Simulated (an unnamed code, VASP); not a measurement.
# Two plane-wave programs on Li2O

POSCAR

```
Li2O
1.0
    4.1292572375      0.0000000000      0.0000000000
    0.0000000000      4.1292572375      0.0000000000
    0.0000000000      0.0000000000      4.1292572375
Li O
4 2
Direct
    0.2500000000      0.2500000000      0.7500000000
    0.7500000000      0.2500000000      0.2500000000
    0.2500000000      0.7500000000      0.2500000000
    0.7500000000      0.7500000000      0.7500000000
    0.5000000000      0.5000000000      0.5000000000
    0.0000000000      0.0000000000      0.0000000000
```

INCAR.step1

```
SYSTEM = Li2O
PREC = Accurate
ENCUT = 830
ISMEAR = -1
SIGMA = 0.03
LREAL = .FALSE.
LASPH = .TRUE.
NELM = 120
NBANDS = 21
GGA = PE
ALGO = Normal
EDIFF = 1E-5
LWAVE = .TRUE.
LCHARG = .FALSE.
GGA_COMPAT = .FALSE.
```

The input INCAR.step2:

```
SYSTEM = Li2O
PREC = Accurate
ENCUT = 830
EDIFF = 1E-6
ISMEAR = -1
SIGMA = 0.03
LREAL = .FALSE.
LASPH = .TRUE.
NELM = 120
ALGO = Normal
ISIF = 2
LWAVE = .FALSE.
LCHARG = .TRUE.
METAGGA = R2SCAN
LMIXTAU = .TRUE.
LUSE_VDW = .TRUE.
IVDW_NL = 2
BPARAM = 11.95
CPARAM = 0.0093
LELF = .TRUE.
LVHAR = .TRUE.
NBANDS = 21
ISTART = 1
GGA_COMPAT = .FALSE.
```

File KPOINTS:

```
Automatic mesh
0
G
  8 8 8
  0 0 0
```

Input for the unnamed code:

```yaml
crystal:
  lattice:
    - [4.1292572375, 0.0, 0.0]
    - [0.0, 4.1292572375, 0.0]
    - [0.0, 0.0, 4.1292572375]
  atoms:
    - { symbol: Li, position: [0.25, 0.25, 0.75] }
    - { symbol: Li, position: [0.75, 0.25, 0.25] }
    - { symbol: Li, position: [0.25, 0.75, 0.25] }
    - { symbol: Li, position: [0.75, 0.75, 0.75] }
    - { symbol: O, position: [0.5, 0.5, 0.5] }
    - { symbol: O, position: [0.0, 0.0, 0.0] }
kpoints:
  mp_grid: { grid: [8, 8, 8] }
  band_path:
    path: [[0.0, 0.0, 0.0], [0.0, 0.5, 0.0], [0.5, 0.5, 0.0], [0.5, 0.5, 0.5]]
    npoints: 1
hamiltonian:
  xc: r2scan
  dispersion: rvv10
  pseudopotentials: { paw: { folder: soft_1 } }
scf:
  occupations: { method: fermi_dirac, width: 0.03 }
  n_extra_bands: 5
output:
  forces: true
  stress: true
  eigenvalues: true
```

Alike in both runs: task single point; functional r2SCAN; dispersion rVV10; k mesh 8 × 8 × 8; occupations fermi-dirac, width 0.03 eV; no spin polarisation.

|  | VASP | unnamed code |
| --- | --- | --- |
| version | VASP 6.6.1 | unnamed code |
| potentials or method | VASP PAW PBE potentials, release 64 (Li_sv, O) | plane waves, PAW |
| plane-wave cutoff (eV) | 830 | 500 |
| valence electrons in the cell | 24 | 24 |

|  | VASP | unnamed code | unnamed code less VASP |
| --- | --- | --- | --- |
| gap on the k mesh at the Fermi level (eV) | 3.27 | 3.26 | -0.005 |
| pressure (GPa) | 0.3 | 0.0 | -0.32 |

VASP's potentials were made for PBE, not for r2SCAN.

Time and hardware:

|  | unnamed code | VASP |
| --- | --- | --- |
| wall time | 6.1 s | not given |
| run on | 2 threads | 1 core |
| processor | Arm Neoverse V2 | Intel Xeon 6975P-C |
| launch command | `dft run input.yaml --threads 2 --pin off --max-ram 2211MiB --backend cpu --events-out ev --progress --plain --runs-dir out` | `mpirun -np 1 vasp_std > vasp.out` |

Each run was timed once on a host shared with other jobs, which can slow it. A run may also have computed things that aren't shown. The unnamed code was a development build. These times show the scale of the cost.
